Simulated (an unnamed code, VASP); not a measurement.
**One calculation of Ge3Te2O, two programs**

INCAR

```
PREC     = Accurate       # precision mode
ENCUT    = 520            # plane-wave cutoff, eV
EDIFF    = 1E-6           # SCF threshold, eV
ISMEAR   = 0              # smearing method
SIGMA    = 0.1            # smearing width, eV
LREAL    = False          # projectors in reciprocal space
LASPH    = True           # aspherical terms in the spheres
NELM     = 60             # most SCF steps
ALGO     = Normal         # electronic algorithm
ISIF     = 2              # what is computed and relaxed
LWAVE    = False          # write WAVECAR
LCHARG   = False          # write CHGCAR
GGA      = PE             # functional
NBANDS   = 39             # bands
```

File KPOINTS:

```
Automatic mesh
0
Gamma
  4 4 4
```

POSCAR

```
Ge3Te2O
1.0
   -2.6583689700      3.1294431600      4.2168541400
    2.6583689700     -3.1294431600      4.2168541400
    2.6583689700      3.1294431600     -4.2168541400
Ge Te O
3 2 1
Direct
    0.3321436400      0.0000000000      0.3321436400
    0.6678563600      0.0000000000      0.6678563600
    0.0000000000      0.0000000000      0.0000000000
    0.2280836600      0.5000000000      0.7280836600
    0.7719163400      0.5000000000      0.2719163400
    0.5000000000      0.5000000000      0.0000000000
```

Input for the unnamed code:

```yaml
crystal:
  lattice:
    - [-2.65836897, 3.12944316, 4.21685414]
    - [2.65836897, -3.12944316, 4.21685414]
    - [2.65836897, 3.12944316, -4.21685414]
  atoms:
    - { symbol: Ge, position: [0.33214364, 0.0, 0.33214364] }
    - { symbol: Ge, position: [0.66785636, 0.0, 0.66785636] }
    - { symbol: Ge, position: [0.0, 0.0, 0.0] }
    - { symbol: Te, position: [0.22808366, 0.5, 0.72808366] }
    - { symbol: Te, position: [0.77191634, 0.5, 0.27191634] }
    - { symbol: O, position: [0.5, 0.5, 0.0] }
basis:
  ecutwfc: 420
kpoints:
  mp_grid: { grid: [4, 4, 4] }
hamiltonian:
  xc: pbe
scf:
  occupations: { method: gaussian, width: 0.1 }
  lower_state_search: "off"
output:
  forces: true
  stress: true
  eigenvalues: true
```

Alike in both runs: task single point; functional PBE; k mesh 4 × 4 × 4; occupations gaussian, width 0.1 eV; no spin polarisation.

```csv
,VASP,unnamed code
version,VASP 6.6.1,unnamed code
potentials or method,"VASP PAW PBE potentials, release 64 (Ge_d, Te, O)","scalar-relativistic, plane waves, PAW"
plane-wave cutoff (eV),520,420
valence electrons in the cell,60,80
```

The unnamed code gave:

```
gap on the k mesh at the Fermi level (eV) : none
rms of the force components (eV/Å)        : 3.275
```

What did VASP give for the same quantities?

gap on the k mesh at the Fermi level (eV): none; rms of the force components (eV/Å): 3.369.

Atom by atom the forces differ by 0.094 eV/Å (rms over components). A gap of «none» marks a metal or a gap that the smearing closes. The functional is the same, so the differences come from potentials, cutoffs and numerics. VASP's potentials hold 60 valence electrons a cell and the unnamed code's 80, so a difference there can come from the potentials and not from the codes.

The k mesh is coarse, so the values compare programs but aren't converged. Neither program's run includes spin-orbit coupling.

Cost of the runs:

- unnamed code: 6.6 s of wall time on 1 thread of an Arm Neoverse V2, started by `dft run input.yaml --threads 1 --pin off --max-ram 2560MiB --backend cpu --events-out ev --progress --plain --runs-dir out`.

Each run was timed once on a host shared with other jobs, which can slow it. A time includes anything else that the run computed. The unnamed code was a development build.
